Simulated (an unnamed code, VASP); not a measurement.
**Ba2LiB6Os in VASP and in the unnamed code**

Contents of POSCAR:

```
Ba2LiB6Os
1.0
    0.0000000000      3.9807320000      3.9807320000
    3.9807320000      0.0000000000      3.9807320000
    3.9807320000      3.9807320000      0.0000000000
Li Ba Os B
1 2 1 6
Direct
    0.5000000000      0.5000000000      0.5000000000
    0.2500000000      0.2500000000      0.2500000000
    0.7500000000      0.7500000000      0.7500000000
    0.0000000000      0.0000000000      0.0000000000
    0.7670000000      0.2330000000      0.2330000000
    0.2330000000      0.7670000000      0.2330000000
    0.2330000000      0.7670000000      0.7670000000
    0.7670000000      0.2330000000      0.7670000000
    0.2330000000      0.2330000000      0.7670000000
    0.7670000000      0.7670000000      0.2330000000
```

Contents of INCAR.step1:

```
PREC     = Accurate       # precision mode
ENCUT    = 970            # plane-wave cutoff, eV
ISMEAR   = -1             # smearing method
SIGMA    = 0.15           # smearing width, eV
LREAL    = F              # projectors in reciprocal space
LASPH    = T              # aspherical terms in the spheres
NELM     = 120            # most SCF steps
NBANDS   = 40             # bands
GGA      = PE             # functional
ALGO     = Normal         # electronic algorithm
EDIFF    = 1E-5           # SCF threshold, eV
LWAVE    = T              # write WAVECAR
LCHARG   = F              # write CHGCAR
GGA_COMPAT= F
```

INCAR.step2

```
PREC     = Accurate       # precision mode
ENCUT    = 970            # plane-wave cutoff, eV
EDIFF    = 1E-6           # SCF threshold, eV
ISMEAR   = -1             # smearing method
SIGMA    = 0.15           # smearing width, eV
LREAL    = F              # projectors in reciprocal space
LASPH    = T              # aspherical terms in the spheres
NELM     = 120            # most SCF steps
ALGO     = Normal         # electronic algorithm
ISIF     = 2              # what is computed and relaxed
LWAVE    = F              # write WAVECAR
LCHARG   = F              # write CHGCAR
METAGGA  = R2SCAN         # meta-GGA
LMIXTAU  = T            
NBANDS   = 40             # bands
ISTART   = 1            
GGA_COMPAT= F
```

The input KPOINTS:

```
Automatic mesh
0
Gamma
  4 4 4
```

Input for the unnamed code:

```yaml
crystal:
  lattice:
    - [0.0, 3.980732, 3.980732]
    - [3.980732, 0.0, 3.980732]
    - [3.980732, 3.980732, 0.0]
  atoms:
    - { symbol: Li, position: [0.5, 0.5, 0.5] }
    - { symbol: Ba, position: [0.25, 0.25, 0.25] }
    - { symbol: Ba, position: [0.75, 0.75, 0.75] }
    - { symbol: Os, position: [0.0, 0.0, 0.0] }
    - { symbol: B, position: [0.767, 0.233, 0.233] }
    - { symbol: B, position: [0.233, 0.767, 0.233] }
    - { symbol: B, position: [0.233, 0.767, 0.767] }
    - { symbol: B, position: [0.767, 0.233, 0.767] }
    - { symbol: B, position: [0.233, 0.233, 0.767] }
    - { symbol: B, position: [0.767, 0.767, 0.233] }
  symmetry: { tolerance: 0.0003 }
kpoints:
  mp_grid: { grid: [4, 4, 4], shift: [0, 0, 0] }
magnetization:
  spin_polarized: false
scf:
  occupations: { method: fermi_dirac, width: 0.15 }
hamiltonian:
  pseudopotentials: { kind: paw }
  xc: r2scan
basis:
  ecutwfc: 500
output:
  forces: true
  stress: true
  eigenvalues: true
```

Alike in both runs: task single point; functional r2SCAN; k mesh 4 × 4 × 4; occupations fermi-dirac, width 0.15 eV; no spin polarisation.

|  | VASP | unnamed code |
| --- | --- | --- |
| version | VASP 6.6.1 | unnamed code |
| potentials or method | VASP PAW PBE potentials, release 64 (Li_sv, Ba_sv, Os_sv_GW, B) | PAW plane waves |
| plane-wave cutoff (eV) | 970 | 500 |
| valence electrons in the cell | 57 | 57 |

|  | VASP | unnamed code | unnamed code less VASP |
| --- | --- | --- | --- |
| gap on the k mesh at the Fermi level (eV) | none | none | - |
| rms of the force components (eV/Å) | 2.271 | 2.263 | -0.0073 |

VASP's potentials were made for PBE, not for r2SCAN. Atom by atom the forces differ by 0.007 eV/Å (rms over components). A gap of «none» marks a metal or a gap that the smearing closes. The functional is the same, so the differences come from potentials, cutoffs and numerics.

Neither program's run includes spin-orbit coupling.
